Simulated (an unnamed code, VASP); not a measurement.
This is a calculation of I for VASP 6.6.1.

The input INCAR:

```
SYSTEM = I
ALGO = Normal
EDIFF = 1E-6
ENCUT = 520
GGA = PE
ISIF = 2
ISMEAR = -1
LASPH = .True.
LCHARG = .False.
LREAL = .False.
LWAVE = .False.
NBANDS = 10
NELM = 100
PREC = Accurate
SIGMA = 0.04
```

KPOINTS

```
k-points
0
Gamma
  7 7 7
  0 0 0
```

Contents of POSCAR:

```
I
1.0
   -1.6174560000      1.6174560000      4.2648080000
    1.6174560000     -1.6174560000      4.2648080000
    1.6174560000      1.6174560000     -4.2648080000
I
1
Direct
    0.0000000000      0.0000000000      0.0000000000
```

Potentials or basis: VASP PAW PBE potentials, release 64 (I).

Run with:

```sh
$ cat potpaw_PBE.64/I/POTCAR > POTCAR
$ mpirun -np 1 vasp_std > vasp.out
```

Question: Translate it to the unnamed code. Potentials there: all-electron LAPW, scalar-relativistic.

Answer: As run (the cutoff follows the program's own potentials):

File input.yaml:

```yaml
crystal:
  lattice:
    - [-1.617456, 1.617456, 4.264808]
    - [1.617456, -1.617456, 4.264808]
    - [1.617456, 1.617456, -4.264808]
  atoms:
    - { symbol: I, position: [0.0, 0.0, 0.0] }
kpoints:
  mp_grid: { grid: [7, 7, 7] }
scf:
  occupations: { method: fermi_dirac, width: 0.04 }
hamiltonian:
  xc: pbe
  pseudopotentials: { kind: all_electron, lapw: { basis_error: 0.003 } }
output:
  forces: true
  stress: true
  eigenvalues: true
```

Potentials or basis: all-electron LAPW, scalar-relativistic.

Run with:

```bash
$ dft run input.yaml --threads 1 --pin off --max-ram 2560MiB --backend cpu --events-out ev --progress --plain --runs-dir out
```

Both were run:

|  | VASP | unnamed code | unnamed code less VASP |
| --- | --- | --- | --- |
| gap on the k mesh at the Fermi level (eV) | none | none | - |
| pressure (GPa) | 0.2 | 0.2 | +0.05 |
| traceless stress, the component that is largest in VASP (GPa) | -0.02 | -0.06 | -0.036 |

A gap of «none» marks a metal or a gap that the smearing closes. The unnamed code ran all-electron here, and VASP with PAW potentials.

The k mesh is coarse, so the values compare programs but aren't converged. Spin-orbit coupling is off throughout.

How long it took:

|  | VASP | unnamed code |
| --- | --- | --- |
| wall time | not given | 3.8 s |
| run on | 1 core | 1 thread |
| processor | Intel Xeon 6975P-C (Granite Rapids) | Intel Xeon Platinum 8259CL (Skylake/Cascade Lake) |
| launch command | `mpirun -np 1 vasp_std > vasp.out` | `dft run input.yaml --threads 1 --pin off --max-ram 2560MiB --backend cpu --events-out ev --progress --plain --runs-dir out` |

Each time is that of a single run on a shared host, so it is rough. A time includes anything else that the run computed. The unnamed code was a development build.
